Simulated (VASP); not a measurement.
SnO2:

```
Sn O
1.0
     3.32990    0.00000    0.00000
     0.00000    3.32990    0.00000
     0.00000    0.00000    4.86321
Sn O
2 4
Direct
  0.50000 0.50000 0.50000
  0.00000 0.00000 0.00000
  0.00000 0.50000 0.69325
  0.50000 0.00000 0.80675
  0.50000 0.00000 0.30675
  0.00000 0.50000 0.19325
```

| Property | Result |
| --- | --- |
| Program | VASP 6.6.1 |
| Task | relaxation of cell and atoms |
| Functional | PBE |
| Potentials or basis | VASP PAW PBE potentials, release 64 (Sn_d, O) |
| Cutoff | 600 eV |
| k mesh | 6 × 6 × 4 |
| Occupations | gaussian, width 0.1 eV |
| Spin | no spin polarisation |

At the start: pressure 87.3 GPa; volume 8.99 Å³/atom.

Question: Where does the relaxation end?

Answer: Over 9 steps the energy falls by 578.8 meV/atom and the volume is 11.86 Å³/atom (+32.0 %); space group P4_2/nmc (No. 137, to 0.1 Å) before and after.

Step by step:
```tsv
step	energy change (eV)	largest force (eV/Å)	pressure (GPa)	volume (Å³)
1	0.0000	1.0876	87.34	53.92
2	1.1493	0.8574	-31.94	101.91
3	-3.3305	0.4097	-4.45	71.26
4	-3.3559	0.3576	-1.36	70.01
5	-3.3592	0.3301	0.30	69.39
6	-3.3933	0.3514	0.21	69.64
7	-3.4234	0.3758	0.37	70.12
8	-3.4503	0.2582	0.21	70.48
9	-3.4728	0.0207	0.11	71.16
```

Final structure:
```cif
data_structure
_symmetry_space_group_name_H-M 'P 1'
_symmetry_Int_Tables_number 1
_cell_length_a 3.5986
_cell_length_b 3.5986
_cell_length_c 5.4946
_cell_angle_alpha 90.000
_cell_angle_beta 90.000
_cell_angle_gamma 90.000
_cell_volume 71.16
loop_
_atom_site_label
_atom_site_type_symbol
_atom_site_fract_x
_atom_site_fract_y
_atom_site_fract_z
_atom_site_occupancy
Sn1 Sn 0.50000 0.50000 0.50000 1
Sn2 Sn 0.00000 0.00000 0.00000 1
O1 O 0.00000 0.50000 0.67963 1
O2 O 0.50000 0.00000 0.82037 1
O3 O 0.50000 0.00000 0.32037 1
O4 O 0.00000 0.50000 0.17963 1
```

Caveat: the volume moved by over 15 % at a fixed basis, so the end points are rough; the relaxation stopped at a loose force limit of 0.05 eV/Å, so its end isn't a converged minimum.

The PBE cell relaxation behind this (6 atoms in its input) needed 7.7 min of wall time on one MPI rank of Intel Xeon 6975P-C (Granite Rapids). The command was `mpirun -np 1 vasp_std > vasp.out`. The host was shared, so the time is rough.
